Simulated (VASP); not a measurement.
WSe2: single point with PBEsol

WSe2, a slab with vacuum:

```xyz
3
Lattice="3.3910 0.0870 0.1506 -1.6202 2.8633 -0.0614 0.7563 0.0808 16.3504" Properties=species:S:1:pos:R:3 pbc="T T T"
W    -0.0014   -0.0045   -0.0396
Se    0.0592    1.9481    1.7203
Se    0.7990    2.0129   14.6882
```

This cell differs from its parent crystal: atoms moved at random and the cell strained at random.

* Program: VASP 6.6.1
* Task: single point
* Functional: PBEsol
* Potentials or basis: VASP PAW PBE potentials, release 64 (W_sv, Se)
* Cutoff: 520 eV
* k mesh: 12 × 12 × 2
* Occupations: gaussian, width 0.05 eV
* Spin: no spin polarisation
* Dipole correction: no
* Further INCAR settings: ALGO = Normal; EDIFF = 1e-07; NBANDS = 20

| Quantity | Value |
| --- | --- |
| Largest force | 1.667 eV/Å |
| Band gap on the k mesh | 1.38 eV |

Forces on the atoms (eV/Å):
```
W   -0.401  0.132  1.613
Se  -0.424 -0.132 -1.548
Se   0.825  0.000 -0.065
```

Levels at points of the mesh, in eV from the valence-band top:
```tsv
k point	band 10	band 11	band 12	band 13	band 14	band 15	band 16	band 17
(0.00, 0.00, 0.00)	-1.96	-1.37	-1.06	-0.18	2.49	2.68	2.74	3.35
(0.50, 0.00, 0.00)	-2.63	-2.19	-0.96	-0.61	2.14	2.46	3.60	4.05
(0.00, 0.50, 0.00)	-3.00	-1.98	-1.04	-0.86	2.02	2.64	3.42	3.98
(0.50, 0.50, 0.00)	-3.14	-1.95	-1.23	-0.84	2.10	2.63	3.38	3.97
(0.00, 0.00, 0.50)	-1.96	-1.37	-1.06	-0.18	2.49	2.68	2.74	3.35
(0.50, 0.00, 0.50)	-2.63	-2.19	-0.96	-0.61	2.14	2.46	3.60	4.05
(0.00, 0.50, 0.50)	-3.00	-1.98	-1.04	-0.86	2.02	2.64	3.42	3.98
(0.50, 0.50, 0.50)	-3.14	-1.95	-1.23	-0.84	2.10	2.63	3.38	3.97
```

It took 6.9 min on 1 thread of Intel(R) Xeon(R) Platinum 8488C (Sapphire Rapids) (shared host), peak memory 0.61 GiB.

Caveat: the cell differs from its parent crystal (atoms moved at random and the cell strained at random); there is no dipole correction, which matters where the two faces differ; the PAW data sets were made with another functional, which shifts forces and pressure a little; spin-orbit coupling is left out, which moves the levels of the heavy elements.
